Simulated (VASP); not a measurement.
Wanted: the native input for a VASP 6.6.1 run.

| Property | Result |
| --- | --- |
| Task | single point |
| Functional | PBE |
| Potentials or basis | VASP PAW PBE potentials, release 64 (Si) |
| Cutoff | 520 eV |
| k mesh | 6 × 6 × 6 |
| Occupations | gaussian, width 0.05 eV |
| Spin | no spin polarisation |
| Dipole correction | no |
| Further INCAR settings | ALGO = Normal; EDIFF = 1e-06; NBANDS = 26 |

The structure of Si lies in POSCAR:

```
Si
1.0
    5.4697623842      0.0000000000      0.0000000000
    0.0000000000     -5.4697623842      0.0000000000
    0.0000000000      0.0000000000     -5.4697623842
Si
8
Direct
    0.5000000000      0.0822704842      0.0000000000
    0.0000000000      0.5000000000      0.0000000000
    0.0000000000      0.0000000000      0.5000000000
    0.5000000000      0.5000000000      0.5000000000
    0.7500000000      0.7500000000      0.7500000000
    0.2500000000      0.2500000000      0.7500000000
    0.2500000000      0.7500000000      0.2500000000
    0.7500000000      0.2500000000      0.2500000000
```

This cell differs from its parent crystal: atom 1 (Si) moved -0.450 Å along Cartesian [0 1 0].

One way to write it, as run:

INCAR

```
ALGO = Normal ; EDIFF = 1E-6
ENCUT = 520 ; GGA = PE
ISIF = 2 ; ISMEAR = 0
LASPH = T ; LCHARG = F
LREAL = F ; LWAVE = F
NBANDS = 26 ; NELM = 80
PREC = Accurate ; SIGMA = 0.05
```

KPOINTS

```
k-points
0
Gamma
  6 6 6
```

Potentials or basis: VASP PAW PBE potentials, release 64 (Si).

The run is started by

```console
$ cat potpaw_PBE.64/Si/POTCAR > POTCAR
$ mpirun -np 1 vasp_std > vasp.out
```

Results of the run:

The pressure is 1.7 GPa and the largest force is 5.107 eV/Å. The band gap on the k mesh is 0.02 eV (least direct gap 0.35 eV).

Caveat: the cell differs from its parent crystal (atom 1 (Si) moved -0.450 Å along Cartesian [0 1 0]); forces of over 1 eV/Å act on the atoms, so gaps and moduli don't describe the material at rest.

Wall time 3.2 min on 1 thread of Oxide Virtual Turin-like Processor, with other jobs on the host, peak memory 0.3 GiB.
